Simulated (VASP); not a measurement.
# TePdO in VASP: a series of runs, part 2 of 3

VASP 6.6.1. Earlier steps stand in the parts before.

## Step 3: Single point, r2SCAN

This run uses another cell than the first one.

POSCAR

```
TePdO
1.0
    3.5829981333      0.0000000000      0.0000000000
   -1.7914990667      3.1029674052      0.0000000000
    0.0000000000      0.0000000000     29.6027251312
Pd O Te
1 1 1
Direct
    0.0000000000      0.0000000000      0.3109476040
    0.3333333333      0.6666666667      0.3393902840
    0.6666666667      0.3333333333      0.2617403034
```

INCAR.step1

```
PREC = Accurate
ENCUT = 520
ISMEAR = -1
SIGMA = 0.02
LREAL = False
LASPH = True
NELM = 100
LDIPOL = True
IDIPOL = 3
DIPOL = 0.5 0.5 0.304
NBANDS = 18
GGA = PE
ALGO = Normal
EDIFF = 1E-4
LWAVE = True
LCHARG = False
```

INCAR.step2

```
PREC = Accurate
ENCUT = 520
EDIFF = 1E-6
ISMEAR = -1
SIGMA = 0.02
LREAL = False
LASPH = True
NELM = 100
ALGO = Normal
ISIF = 2
LWAVE = False
LCHARG = True
LDIPOL = True
IDIPOL = 3
DIPOL = 0.5 0.5 0.304
METAGGA = R2SCAN
LMIXTAU = True
LELF = True
LVHAR = True
LVACPOTAV = True
NBANDS = 18
ISTART = 1
```

KPOINTS

```
Automatic mesh
0
Gamma
  12 12 1
```

Potentials or basis: VASP PAW PBE potentials, release 64 (Pd, O, Te).

Launch:

```sh
cat potpaw_PBE.64/Pd/POTCAR potpaw_PBE.64/O/POTCAR potpaw_PBE.64/Te/POTCAR > POTCAR
cp INCAR.step1 INCAR
mpirun -np 1 vasp_std > vasp.out
cp INCAR.step2 INCAR
mpirun -np 1 vasp_std > vasp.out
```

Run time: 22 min. Hardware: 1 thread of Oxide Virtual Turin-like, shared host; peak memory 0.52 GiB.

The run converged. Its results:

* Free energy: -54.2835 eV
* Largest force: 0.017 eV/Å
* Band gap on the k mesh: zero (bands 11 and 12 overlap by 0.04 eV)

Forces on the atoms (eV/Å):
```
Pd   0.000  0.000 -0.017
O    0.000  0.000  0.009
Te   0.000  0.000  0.008
```

Levels at points of the mesh, in eV from the Fermi level:
```csv
k point,band 8,band 9,band 10,band 11,band 12,band 13,band 14,band 15
"(0.00, 0.00, 0.00)",-2.18,-0.37,-0.22,-0.22,2.90,2.90,4.16,4.85
"(0.50, 0.00, 0.00)",-2.81,-2.20,-1.79,-0.72,1.42,2.14,5.09,6.39
```

Caveat: the PAW data sets were made with another functional, which shifts forces and pressure a little; spin-orbit coupling is left out, which moves the levels of the heavy elements.

## Step 4: Single point, r2SCAN

This run uses another cell than the first one.

POSCAR is that of step 3.

INCAR.step1

```
SYSTEM = TePdO
ALGO = Normal
DIPOL = 0.5 0.5 0.304
EDIFF = 1E-4
ENCUT = 520
GGA = PE
IDIPOL = 3
ISMEAR = -1
LASPH = .True.
LCHARG = .False.
LDIPOL = .True.
LREAL = .False.
LWAVE = .True.
NBANDS = 18
NELM = 100
PREC = Accurate
SIGMA = 0.02
```

INCAR.step2

```
SYSTEM = TePdO
ALGO = Normal
DIPOL = 0.5 0.5 0.304
EDIFF = 1E-7
ENCUT = 520
IDIPOL = 3
ISIF = 2
ISMEAR = -1
ISTART = 1
LASPH = .True.
LCHARG = .True.
LDIPOL = .True.
LELF = .True.
LMIXTAU = .True.
LREAL = .False.
LVACPOTAV = .True.
LVHAR = .True.
LWAVE = .False.
METAGGA = R2SCAN
NBANDS = 18
NELM = 100
PREC = Accurate
SIGMA = 0.02
```

KPOINTS

```
k-points
0
Gamma
  12 12 1
  0 0 0
```

Potentials or basis: VASP PAW PBE potentials, release 64 (Pd, O, Te).

Launch:

```sh
cat potpaw_PBE.64/Pd/POTCAR potpaw_PBE.64/O/POTCAR potpaw_PBE.64/Te/POTCAR > POTCAR
cp INCAR.step1 INCAR
mpirun -np 1 vasp_std > vasp.out
cp INCAR.step2 INCAR
mpirun -np 1 vasp_std > vasp.out
```

OUTCAR:

```text
SYSTEM = TePdO
   EDIFF = 1E-7
   ENCUT = 520
   ISIF = 2
   ISMEAR = -1
   ISTART = 1
   LASPH = .True.
   LREAL = .False.
   METAGGA = R2SCAN
   NELM = 100
   PREC = Accurate

 ion  position               nearest neighbor table
   1  0.000  0.000  0.311-   2 2.23   2 2.23   2 2.23   3 2.53   3 2.53   3 2.53
   2  0.333  0.667  0.339-   1 2.23   1 2.23   1 2.23
   3  0.667  0.333  0.262-   1 2.53   1 2.53   1 2.53

  LATTYP: Found a hexagonal cell.
 ALAT       =     3.5829981333
 C/A-ratio  =     8.2619984800

  Lattice vectors:

 A1 = (   3.5829981333,   0.0000000000,   0.0000000000)
 A2 = (  -1.7914990667,   3.1029674052,   0.0000000000)
 A3 = (   0.0000000000,   0.0000000000,  29.6027251312)

Analysis of symmetry for initial positions (statically):
=====================================================================
 Subroutine PRICEL returns:
 Original cell was already a primitive cell.

 Routine SETGRP: Setting up the symmetry group for a
 hexagonal supercell.

 Subroutine GETGRP returns: Found  6 space group operations
 (whereof  6 operations were pure point group operations)
 out of a pool of 24 trial point group operations.

The static configuration has the point symmetry C_3v.

Analysis of symmetry for dynamics (positions and initial velocities):
=====================================================================
 Subroutine PRICEL returns:
 Original cell was already a primitive cell.

 Routine SETGRP: Setting up the symmetry group for a
 hexagonal supercell.

 Subroutine GETGRP returns: Found  6 space group operations
 (whereof  6 operations were pure point group operations)
 out of a pool of 24 trial point group operations.

The dynamic configuration has the point symmetry C_3v.

 Subroutine INISYM returns: Found  6 space group operations
 (whereof  6 operations are pure point group operations),
 and found     1 'primitive' translations

----------------------------------------------------------------------------------------

                                     Primitive cell

  volume of cell :     329.1209

  direct lattice vectors                    reciprocal lattice vectors
     3.582998133  0.000000000  0.000000000     0.279095875  0.161136079  0.000000000
    -1.791499067  3.102967405  0.000000000     0.000000000  0.322272157  0.000000000
     0.000000000  0.000000000 29.602725131     0.000000000  0.000000000  0.033780674

  length of vectors
     3.582998133  3.582998133 29.602725131     0.322272157  0.322272157  0.033780674

  position of ions in fractional coordinates (direct lattice)
     0.000000000  0.000000000  0.310947604
     0.333333333  0.666666667  0.339390284
     0.666666667  0.333333333  0.261740303

  ion indices of the primitive-cell ions
   primitive index   ion index
                 1           1
                 2           2
                 3           3

----------------------------------------------------------------------------------------

 KPOINTS: k-points

Automatic generation of k-mesh.
 Grid dimensions read from file:
 generate k-points for:   12   12    1

 Generating k-lattice:

  Cartesian coordinates                     Fractional coordinates (reciprocal lattice)
     0.023257990  0.013428007  0.000000000     0.083333333  0.000000000  0.000000000
     0.000000000  0.026856013  0.000000000     0.000000000  0.083333333  0.000000000
     0.000000000  0.000000000  0.033780674     0.000000000  0.000000000  1.000000000

  Length of vectors
     0.026856013  0.026856013  0.033780674

  Shift w.r.t. Gamma in fractional coordinates (k-lattice)
     0.000000000  0.000000000  0.000000000

 Subroutine IBZKPT returns following result:
 ===========================================

 Found     19 irreducible k-points:

 Following reciprocal coordinates:
            Coordinates               Weight
  0.000000  0.000000  0.000000      1.000000
  0.083333  0.000000  0.000000      6.000000
  0.166667  0.000000  0.000000      6.000000
  0.250000  0.000000  0.000000      6.000000
  0.333333  0.000000  0.000000      6.000000
  0.416667  0.000000  0.000000      6.000000
[... 11 lines left out ...]
  0.333333  0.250000  0.000000     12.000000
  0.333333  0.333333  0.000000      2.000000
   k-points           NKPTS =     19   k-points in BZ     NKDIM =     19   number of bands    NBANDS=     18
   number of dos      NEDOS =    301   number of ions     NIONS =      3
   total plane-waves  NPLWV = 175616
   dimension x,y,z NGX =    28 NGY =   28 NGZ =  224
   dimension x,y,z NGXF=    56 NGYF=   56 NGZF=  448
   ions per type =               1   1   1
   NGX,Y,Z   is equivalent  to a cutoff of  12.99, 12.99, 12.58 a.u.
   NGXF,Y,Z  is equivalent  to a cutoff of  25.98, 25.98, 25.16 a.u.
 SYSTEM =  TePdO
   PREC   = accura    normal or accurate (medium, high low for compatibility)
   ISTART =      1    job   : 0-new  1-cont  2-samecut
   ICHARG =      0    charge: 1-file 2-atom 10-const
   ISPIN  =      1    spin polarized calculation?
   LNONCOLLINEAR =      F non collinear calculations
   LSORBIT =      F    spin-orbit coupling
   LASPH  =      T    aspherical Exc in radial PAW
   ENCUT  =  520.0 eV  38.22 Ry    6.18 a.u.   6.66  6.66 55.04*2*pi/ulx,y,z
   NELM   =    100;   NELMIN=  2; NELMDL=  0     # of ELM steps
   EDIFF  = 0.1E-06   stopping-criterion for ELM
   LREAL  =      F    real-space projection
   EDIFFG = 0.1E-05   stopping-criterion for IOM
   NSW    =      0    number of steps for IOM
   IBRION =     -1    ionic relax: 0-MD 1-quasi-New 2-CG
   NFREE  =      0    steps in history (QN), initial steepest desc. (CG)
   ISIF   =      2    stress and relaxation
   ISYM   =      2    0-nonsym 1-usesym 2-fastsym
   POTIM  = 0.5000    time-step for ionic-motion
   TEBEG  =    0.0;   TEEND  =   0.0 temperature during run
   PSTRESS=    0.0 pullay stress
   NELECT =      22.0000    total number of electrons
   NUPDOWN=      -1.0000    fix difference up-down
   EMIN   =  10.00;   EMAX   =-10.00  energy-range for DOS
   EFERMI =   0.00;   METHOD = LEGACY
   ISMEAR =    -1;   SIGMA  =   0.02  broadening in eV -4-tet -1-fermi 0-gaus
   EFERMI_NEDOS =   21; number of points for ismear=-14 and -15
   IALGO  =     38    algorithm
   IMIX   =      4    mixing-type and parameters
     AMIX     =   0.40;   BMIX     =  1.00
     AMIX_MAG =   1.60;   BMIX_MAG =  1.00
  volume/ion in A,a.u.               =     109.71       740.34
  Fermi-wavevector in a.u.,A,eV,Ry     =   0.664401  1.255537  6.006010  0.441429
  Thomas-Fermi vector in A             =   1.738078
   LORBIT       =      0    0 simple, 1 ext, 2 COOP (PROOUT), +10 PAW based schemes
   METAGGA = R2SCAN    functional components
   LHFCALC =     F    Hartree Fock is set to
   AEXX    =    0.0000 exact exchange contribution
   IVDW    =     0    specifies the selected vdW correction
   LEPSILON=     F    determine dielectric tensor
   LRPA    =     F    only Hartree local field effects (RPA)
 non-spin polarized calculation
  energy-cutoff  :      520.00
  volume of cell :      329.12
 maximum number of plane-waves:      8949
 NGX is ok and might be reduce to    28
   NGX = 13   NGY = 13   NGZ =111

 number of electron      22.0000002 magnetization

 dipolmoment           0.000000      0.000000      0.195599 electrons x Angstroem

 Free energy of the ion-electron system (eV)
  ---------------------------------------------------
  ext. energy  EPLUGINS =         0.00000000
  ---------------------------------------------------
  free energy    TOTEN  =       -54.28353960 eV

  energy without entropy =      -54.28168632  energy(sigma->0) =      -54.28261296

 E-fermi :  -4.0803     XC(G=0):  -2.1390

 val. band max:       -4.1076526860   @ k =   0.1667   0.1667   0.0000
 cond. band min:      -3.9553717495   @ k =   0.3333   0.2500   0.0000
 fundamental gap:      0.1522809365
 Fermi energy:        -4.0803459458

 k-point     1 :       0.0000    0.0000    0.0000
  band No.  band energies     occupation
      1     -21.7513      2.00000
      2     -17.1586      2.00000
      3      -9.2720      2.00000
      4      -9.2720      2.00000
      5      -9.1018      2.00000
      6      -7.2470      2.00000
[... 10 lines left out ...]
     17       2.1864      0.00000
     18       3.1503      0.00000
[... 361 lines left out ...]
      2     -15.5712      2.00000
      3      -9.8575      2.00000
      4      -9.1169      2.00000
      5      -8.1834      2.00000
      6      -7.8674      2.00000
[... 10 lines left out ...]
     17       5.4983      0.00000
     18       5.7625      0.00000

------------------------ aborting loop because EDIFF is reached ----------------------------------------

  FORCE on cell =-STRESS in cart. coord.  units (eV):
  Direction    XX          YY          ZZ          XY          YZ          ZX
  --------------------------------------------------------------------------------------
  -------------------------------------------------------------------------------------
  Total        0.0502468      0.0502468     -0.0280402     -0.0000000      0.0000000      0.0000000
  in kB        0.2446041      0.2446041     -0.1365011     -0.0000000      0.0000000      0.0000000
  external PRESSURE =       0.1175691 kB  Pullay stress =       0.0000000 kB

 VOLUME and BASIS-vectors are now :
 -----------------------------------------------------------------------------
  energy-cutoff  :      520.00
  volume of cell :      329.12
      direct lattice vectors                 reciprocal lattice vectors
     3.582998133  0.000000000  0.000000000     0.279095875  0.161136079  0.000000000
    -1.791499067  3.102967405  0.000000000     0.000000000  0.322272157  0.000000000
     0.000000000  0.000000000 29.602725131     0.000000000  0.000000000  0.033780674

 POSITION                                       TOTAL-FORCE (eV/Angst)
 -----------------------------------------------------------------------------------
      0.00000      0.00000      9.20490        -0.000000     -0.000000     -0.016997
     -0.00000      2.06864     10.04688         0.000000     -0.000000      0.008744
      1.79150      1.03432      7.74823         0.000000      0.000000      0.008253
 -----------------------------------------------------------------------------------
    total drift:                                0.000001     -0.000001     -0.001442

  FREE ENERGIE OF THE ION-ELECTRON SYSTEM (eV)
  ---------------------------------------------------
  free  energy   TOTEN  =       -54.2835396032 eV

  energy  without entropy=      -54.2816863153  energy(sigma->0) =      -54.28261296

 vacuum level on the upper side and lower side of the slab         3.626         0.443
```

Wall time 25 min (1 thread of Oxide Virtual Turin-like, shared host); peak memory 0.52 GiB.

What came out:

| Property | Result |
| --- | --- |
| Free energy | -54.2835 eV |
| Largest force | 0.017 eV/Å |
| Band gap on the k mesh | zero (bands 11 and 12 overlap by 0.04 eV) |

Forces in eV/Å, atoms in the order of the input:
```
Pd   0.000  0.000 -0.017
O    0.000  0.000  0.009
Te   0.000  0.000  0.008
```

Caveat: the PAW data sets were made with another functional, which shifts forces and pressure a little; spin-orbit coupling is left out, which moves the levels of the heavy elements.

[end of part 2 of 3]

The gap in the log of VASP goes by the Fermi energy; the results here count the filled bands.